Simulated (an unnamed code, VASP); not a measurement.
**Li4SbPt2 in VASP and in the unnamed code**

```
Li Sb Pt
1.0
     5.85634    0.00000    0.00000
    -2.92817    5.07174    0.00000
     0.00000    0.00000    4.21491
Li Sb Pt
4 1 2
Cartesian
  2.9282 0.0000 0.0000
  -1.4641 2.5359 0.0000
  1.4641 2.5359 0.0000
  0.0000 0.0000 2.1075
  0.0000 0.0000 0.0000
  0.0000 3.3812 0.0000
  2.9282 1.6906 0.0000
```

Alike in both runs: task relaxation of cell and atoms; functional PBE; k mesh 3 × 3 × 4; occupations gaussian, width 0.1 eV; no spin polarisation.

|  | VASP | unnamed code |
| --- | --- | --- |
| version | VASP 6.6.1 | unnamed code |
| potentials or method | VASP PAW PBE potentials, release 64 (Li_sv, Sb_d_GW, Pt_sv_GW) | scalar-relativistic, plane waves, PAW |
| plane-wave cutoff (eV) | 880 | 420 |
| valence electrons in the cell | 63 | 63 |

|  | VASP | unnamed code | unnamed code less VASP |
| --- | --- | --- | --- |
| gap on the k mesh at the Fermi level, each at its own relaxed structure (eV) | none | none | - |
| relaxed volume (Å³/atom) | 40.63 | 40.69 | +0.061 |
| relaxed length of the cell vector where the two differ most in proportion (Å) | 5.299 | 5.319 | +0.0198 |

A gap of «none» marks a metal or a gap that the smearing closes.

The k mesh is coarse, so the values compare programs but aren't converged. Spin-orbit coupling is off throughout. Noted on VASP's run: the volume moved by over 15 %.

Run times:

|  | VASP | unnamed code |
| --- | --- | --- |
| wall time | not given | 58 s |
| run on | 1 core | 1 thread |
| processor | Intel Xeon Platinum 8259CL (Skylake/Cascade Lake) | Intel Xeon Platinum 8375C (Ice Lake) |
| launch command | `mpirun -np 1 vasp_std > vasp.out` | `dft run input.yaml --threads 1 --pin off --max-ram 2048MiB --backend cpu --events-out ev --progress --plain --runs-dir out` |

Each run was timed once on a shared host, so it is rough. The unnamed code's time covers its whole relaxation, of 12 steps. The unnamed code was a development build.
